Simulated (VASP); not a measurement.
# PbS in VASP: single point with PBE+D3(BJ)

Aim: the single point of PbS with PBE+D3(BJ).

Everything below comes from runs of VASP 6.6.1. Logs are shortened: lines on timing, memory, paths and dates and some standing lists are left out, and cuts for length are marked.

### Step 1. The cell of the first run

The cell holds a slab with vacuum, 4 atoms: a = 4.250 Å, b = 4.250 Å, c = 11.298 Å, α = 90.00°, β = 90.00°, γ = 89.97°.

### Step 2. Single point, PBE+D3(BJ)

INCAR

```
SYSTEM = PbS
PREC = Accurate ; ENCUT = 500
EDIFF = 1E-6 ; ISMEAR = 0
SIGMA = 0.05 ; LREAL = .False.
LASPH = .True. ; NELM = 120
ALGO = Normal ; ISIF = 2
LWAVE = .False. ; LCHARG = .False.
GGA = PE ; IVDW = 12
NBANDS = 28 ; GGA_COMPAT = .False.
```

KPOINTS

```
Automatic mesh
0
Gamma
  6 6 3
  0 0 0
```

POSCAR

```
PbS
1.0
    0.0000000000     -3.0043750300     -3.0061807900
    0.0000000000      3.0043750300     -3.0061807900
   11.2982770800      0.0000000000      0.0000000000
Pb S
2 2
Direct
    0.7433619700      0.2433619700      0.6245814000
    0.2433619700      0.7433619700      0.3754186000
    0.2356380300      0.7356380300      0.6136752500
    0.7356380300      0.2356380300      0.3863247500
```

Potentials or basis: VASP PAW PBE potentials, release 64 (Pb_d, S).

Command:

```
cat potpaw_PBE.64/Pb_d/POTCAR potpaw_PBE.64/S/POTCAR > POTCAR
mpirun -np 1 vasp_std > vasp.out
```

OUTCAR:

```text
SYSTEM = PbS
   PREC = Accurate
   ENCUT = 500
   EDIFF = 1E-6
   ISMEAR = 0
   LREAL = .False.
   LASPH = .True.
   NELM = 120
   ISIF = 2
   GGA = PE
   IVDW = 12
 IVDW          = 12

 ion  position               nearest neighbor table
   1  0.743  0.243  0.625-   4 2.69   3 2.96   3 3.01   3 3.01   3 3.06   2 4.12   2 4.12   2 4.12
                             2 4.12
   2  0.243  0.743  0.375-   3 2.69   4 2.96   4 3.01   4 3.01   4 3.06   1 4.12   1 4.12   1 4.12
                             1 4.12
   3  0.236  0.736  0.614-   2 2.69   1 2.96   1 3.01   1 3.01   1 3.06
   4  0.736  0.236  0.386-   1 2.69   2 2.96   2 3.01   2 3.01   2 3.06

  LATTYP: Found a base centered orthorhombic cell.
 ALAT       =     6.0087500600
 B/A-ratio  =     1.0006010435
 C/A-ratio  =     1.8803040511

  Lattice vectors:

 A1 = (   0.0000000000,  -3.0043750300,   3.0061807900)
 A2 = (   0.0000000000,  -3.0043750300,  -3.0061807900)
 A3 = (  11.2982770800,   0.0000000000,   0.0000000000)

Analysis of symmetry for initial positions (statically):
=====================================================================
 Subroutine PRICEL returns:
 Original cell was already a primitive cell.

 Routine SETGRP: Setting up the symmetry group for a
 base centered orthorhombic supercell.

 Subroutine GETGRP returns: Found  4 space group operations
 (whereof  2 operations were pure point group operations)
 out of a pool of  8 trial point group operations.

The static configuration has the point symmetry C_2 .
 The point group associated with its full space group is C_2v.

Analysis of symmetry for dynamics (positions and initial velocities):
=====================================================================
 Subroutine PRICEL returns:
 Original cell was already a primitive cell.

 Routine SETGRP: Setting up the symmetry group for a
 base centered orthorhombic supercell.

 Subroutine GETGRP returns: Found  4 space group operations
 (whereof  2 operations were pure point group operations)
 out of a pool of  8 trial point group operations.

The dynamic configuration has the point symmetry C_2 .
 The point group associated with its full space group is C_2v.

 Subroutine INISYM returns: Found  4 space group operations
 (whereof  2 operations are pure point group operations),
 and found     1 'primitive' translations

----------------------------------------------------------------------------------------

                                     Primitive cell

  volume of cell :     204.0852

  direct lattice vectors                    reciprocal lattice vectors
     0.000000000 -3.004375030 -3.006180790     0.000000000 -0.166423963 -0.166323995
     0.000000000  3.004375030 -3.006180790     0.000000000  0.166423963 -0.166323995
    11.298277080  0.000000000  0.000000000     0.088509070  0.000000000  0.000000000

  length of vectors
     4.250104971  4.250104971 11.298277080     0.235288349  0.235288349  0.088509070

  position of ions in fractional coordinates (direct lattice)
     0.743361970  0.243361970  0.624581400
     0.243361970  0.743361970  0.375418600
     0.235638030  0.735638030  0.613675250
     0.735638030  0.235638030  0.386324750

  ion indices of the primitive-cell ions
   primitive index   ion index
                 1           1
                 2           2
                 3           3
                 4           4

----------------------------------------------------------------------------------------

 KPOINTS: Automatic mesh

Automatic generation of k-mesh.
 Grid dimensions read from file:
 generate k-points for:    6    6    3

 Generating k-lattice:

  Cartesian coordinates                     Fractional coordinates (reciprocal lattice)
     0.000000000 -0.027737327 -0.027720666     0.166666667 -0.000000000  0.000000000
     0.000000000  0.027737327 -0.027720666    -0.000000000  0.166666667  0.000000000
     0.029503023  0.000000000  0.000000000     0.000000000  0.000000000  0.333333333

  Length of vectors
     0.039214725  0.039214725  0.029503023

  Shift w.r.t. Gamma in fractional coordinates (k-lattice)
     0.000000000  0.000000000  0.000000000

 Subroutine IBZKPT returns following result:
 ===========================================

 Found     26 irreducible k-points:

 Following reciprocal coordinates:
            Coordinates               Weight
  0.000000  0.000000  0.000000      1.000000
  0.166667 -0.000000  0.000000      4.000000
  0.333333 -0.000000  0.000000      4.000000
  0.500000  0.000000  0.000000      2.000000
  0.166667  0.166667  0.000000      2.000000
  0.333333  0.166667  0.000000      4.000000
[... 16 lines left out ...]
  0.333333  0.333333  0.333333      4.000000
  0.500000  0.333333  0.333333      8.000000
 [... further k-points ...]
   k-points           NKPTS =     26   k-points in BZ     NKDIM =     26   number of bands    NBANDS=     28
   number of dos      NEDOS =    301   number of ions     NIONS =      4
   total plane-waves  NPLWV =  86016
   dimension x,y,z NGX =    32 NGY =   32 NGZ =   84
   dimension x,y,z NGXF=    64 NGYF=   64 NGZF=  168
   ions per type =               2   2
   NGX,Y,Z   is equivalent  to a cutoff of  12.52, 12.52, 12.36 a.u.
   NGXF,Y,Z  is equivalent  to a cutoff of  25.03, 25.03, 24.72 a.u.
 SYSTEM =  PbS
   PREC   = accura    normal or accurate (medium, high low for compatibility)
   ISTART =      0    job   : 0-new  1-cont  2-samecut
   ICHARG =      2    charge: 1-file 2-atom 10-const
   ISPIN  =      1    spin polarized calculation?
   LNONCOLLINEAR =      F non collinear calculations
   LSORBIT =      F    spin-orbit coupling
   LASPH  =      T    aspherical Exc in radial PAW
   ENCUT  =  500.0 eV  36.75 Ry    6.06 a.u.   7.75  7.75 20.60*2*pi/ulx,y,z
   NELM   =    120;   NELMIN=  2; NELMDL= -5     # of ELM steps
   EDIFF  = 0.1E-05   stopping-criterion for ELM
   LREAL  =      F    real-space projection
   EDIFFG = 0.1E-04   stopping-criterion for IOM
   NSW    =      0    number of steps for IOM
   IBRION =     -1    ionic relax: 0-MD 1-quasi-New 2-CG
   NFREE  =      0    steps in history (QN), initial steepest desc. (CG)
   ISIF   =      2    stress and relaxation
   ISYM   =      2    0-nonsym 1-usesym 2-fastsym
   POTIM  = 0.5000    time-step for ionic-motion
   TEBEG  =    0.0;   TEEND  =   0.0 temperature during run
   PSTRESS=    0.0 pullay stress
   NELECT =      40.0000    total number of electrons
   NUPDOWN=      -1.0000    fix difference up-down
   EMIN   =  10.00;   EMAX   =-10.00  energy-range for DOS
   EFERMI =   0.00;   METHOD = LEGACY
   ISMEAR =     0;   SIGMA  =   0.05  broadening in eV -4-tet -1-fermi 0-gaus
   EFERMI_NEDOS =   21; number of points for ismear=-14 and -15
   IALGO  =     38    algorithm
   IMIX   =      4    mixing-type and parameters
     AMIX     =   0.40;   BMIX     =  1.00
     AMIX_MAG =   1.60;   BMIX_MAG =  1.00
  volume/ion in A,a.u.               =      51.02       344.31
  Fermi-wavevector in a.u.,A,eV,Ry     =   0.950950  1.797035 12.303828  0.904306
  Thomas-Fermi vector in A             =   2.079375
   LORBIT       =      0    0 simple, 1 ext, 2 COOP (PROOUT), +10 PAW based schemes
   GGA     = PE    functional components
   LHFCALC =     F    Hartree Fock is set to
   AEXX    =    0.0000 exact exchange contribution
   IVDW    =    12    specifies the selected vdW correction
   LEPSILON=     F    determine dielectric tensor
   LRPA    =     F    only Hartree local field effects (RPA)
 non-spin polarized calculation
 Gauss-broadening in eV      SIGMA  =   0.05
  energy-cutoff  :      500.00
  volume of cell :      204.09
 maximum number of plane-waves:      5204
   NGX = 15   NGY = 15   NGZ = 41

 number of electron      39.9999997 magnetization

 Free energy of the ion-electron system (eV)
  ---------------------------------------------------
  ext. energy  EPLUGINS =         0.00000000
  ---------------------------------------------------
  free energy    TOTEN  =       -17.30633195 eV

  energy without entropy =      -17.30633195  energy(sigma->0) =      -17.30633195

 E-fermi :   0.4312     XC(G=0):  -5.8616

 val. band max:        0.1882436683   @ k =   0.3333  -0.0000   0.3333
 cond. band min:       2.2623598693   @ k =   0.5000   0.0000   0.3333
 fundamental gap:      2.0741162010
 Fermi energy:         0.4312001636

 k-point     1 :       0.0000    0.0000    0.0000
  band No.  band energies     occupation
      1     -15.9326      2.00000
      2     -15.8409      2.00000
      3     -15.8237      2.00000
      4     -15.8152      2.00000
      5     -15.8025      2.00000
      6     -15.7994      2.00000
[... 20 lines left out ...]
     27       6.5352      0.00000
     28       6.5685      0.00000

 k-point     2 :       0.1667   -0.0000    0.0000
  band No.  band energies     occupation
      1     -15.9181      2.00000
      2     -15.8329      2.00000
      3     -15.8215      2.00000
      4     -15.8124      2.00000
      5     -15.8094      2.00000
      6     -15.8046      2.00000
[... 20 lines left out ...]
     27       5.8937      0.00000
     28       6.6574      0.00000

 k-point     3 :       0.3333   -0.0000    0.0000
  band No.  band energies     occupation
      1     -15.8856      2.00000
      2     -15.8316      2.00000
      3     -15.8214      2.00000
      4     -15.8184      2.00000
      5     -15.8161      2.00000
      6     -15.8026      2.00000
[... 20 lines left out ...]
     27       5.5374      0.00000
     28       7.0492      0.00000

 k-point     4 :       0.5000    0.0000    0.0000
  band No.  band energies     occupation
      1     -15.8537      2.00000
      2     -15.8537      2.00000
      3     -15.8258      2.00000
      4     -15.8258      2.00000
      5     -15.8063      2.00000
      6     -15.8063      2.00000
[... 20 lines left out ...]
     27       6.1753      0.00000
     28       6.1753      0.00000

 k-point     5 :       0.1667    0.1667    0.0000
  band No.  band energies     occupation
      1     -15.9088      2.00000
      2     -15.8259      2.00000
      3     -15.8254      2.00000
      4     -15.8110      2.00000
      5     -15.8104      2.00000
      6     -15.8059      2.00000
[... 20 lines left out ...]
     27       5.6634      0.00000
     28       7.4959      0.00000

 k-point     6 :       0.3333    0.1667    0.0000
  band No.  band energies     occupation
      1     -15.8902      2.00000
      2     -15.8496      2.00000
      3     -15.8160      2.00000
      4     -15.8151      2.00000
      5     -15.8127      2.00000
      6     -15.7993      2.00000
[... 463 lines left out ...]
      5     -15.8127      2.00000
      6     -15.7994      2.00000
[... 20 lines left out ...]
     27       5.9461      0.00000
     28       6.9094      0.00000

 k-point    22 :      -0.1667    0.1667    0.3333
  band No.  band energies     occupation
      1     -15.9088      2.00000
      2     -15.8257      2.00000
      3     -15.8253      2.00000
      4     -15.8111      2.00000
      5     -15.8104      2.00000
      6     -15.8062      2.00000
[... 20 lines left out ...]
     27       5.6571      0.00000
     28       6.9197      0.00000

 k-point    23 :       0.3333    0.3333    0.3333
  band No.  band energies     occupation
      1     -15.9044      2.00000
      2     -15.8853      2.00000
      3     -15.8146      2.00000
      4     -15.8129      2.00000
      5     -15.8046      2.00000
      6     -15.7887      2.00000
[... 20 lines left out ...]
     27       6.4166      0.00000
     28       6.4741      0.00000

 k-point    24 :       0.5000    0.3333    0.3333
  band No.  band energies     occupation
      1     -15.9078      2.00000
      2     -15.9078      2.00000
      3     -15.8160      2.00000
      4     -15.8158      2.00000
      5     -15.7967      2.00000
      6     -15.7965      2.00000
[... 20 lines left out ...]
     27       6.4249      0.00000
     28       6.4367      0.00000

 [... further k-points ...]

------------------------ aborting loop because EDIFF is reached ----------------------------------------

 Edisp (eV)   -0.91272

 E8    (eV) :    -0.4261

  FORCE on cell =-STRESS in cart. coord.  units (eV):
  Direction    XX          YY          ZZ          XY          YZ          ZX
  --------------------------------------------------------------------------------------
  -------------------------------------------------------------------------------------
  Total      -0.46434    -0.88797    -0.88551     0.00000     0.00000     0.00000
  in kB      -3.64530    -6.97101    -6.95174     0.00000     0.00000     0.00000
  external pressure =       -5.86 kB  Pullay stress =        0.00 kB

 VOLUME and BASIS-vectors are now :
 -----------------------------------------------------------------------------
  energy-cutoff  :      500.00
  volume of cell :      204.09
      direct lattice vectors                 reciprocal lattice vectors
     0.000000000 -3.004375030 -3.006180790     0.000000000 -0.166423963 -0.166323995
     0.000000000  3.004375030 -3.006180790     0.000000000  0.166423963 -0.166323995
    11.298277080  0.000000000  0.000000000     0.088509070  0.000000000  0.000000000

 POSITION                                       TOTAL-FORCE (eV/Angst)
 -----------------------------------------------------------------------------------
      7.05669     -1.50219     -2.96627        -0.050186      0.000000      0.005094
      4.24158      1.50219     -2.96627         0.050186      0.000000      0.005094
      6.93347      1.50219     -2.91983        -0.062988      0.000000     -0.005094
      4.36480     -1.50219     -2.91983         0.062988      0.000000     -0.005094
 -----------------------------------------------------------------------------------
    total drift:                               -0.000004     -0.000000     -0.000663

  FREE ENERGIE OF THE ION-ELECTRON SYSTEM (eV)
  ---------------------------------------------------
  free  energy   TOTEN  =       -18.2190510584 eV

  energy  without entropy=      -18.2190510584  energy(sigma->0) =      -18.21905106
```

Run time: 3.5 min. Hardware: 1 thread of Intel Xeon 8259CL, shared host; peak memory 0.34 GiB.

Results:

- Free energy: -18.2191 eV
- Largest force: 0.063 eV/Å
- Band gap on the k mesh: 2.07 eV
- Dispersion energy per atom: -0.228 eV

Forces on the atoms (eV/Å):
```
Pb  -0.050  0.000  0.005
Pb   0.050  0.000  0.005
S   -0.063  0.000 -0.005
S    0.063  0.000 -0.005
```

Levels at points of the mesh, in eV from the valence-band top:
```csv
k point,band 17,band 18,band 19,band 20,band 21,band 22,band 23,band 24
"(0.00, 0.00, 0.00)",-2.29,-1.23,-1.23,-0.15,2.31,3.83,5.07,5.41
"(0.50, 0.00, 0.00)",-0.89,-0.89,0.00,0.00,2.08,2.08,3.14,3.14
"(0.50, 0.50, 0.00)",-2.55,-2.54,-1.26,-1.25,4.25,4.26,5.31,5.31
```

Caveat: there is no dipole correction, which matters where the two faces differ; spin-orbit coupling is left out, which moves the levels of the heavy elements.
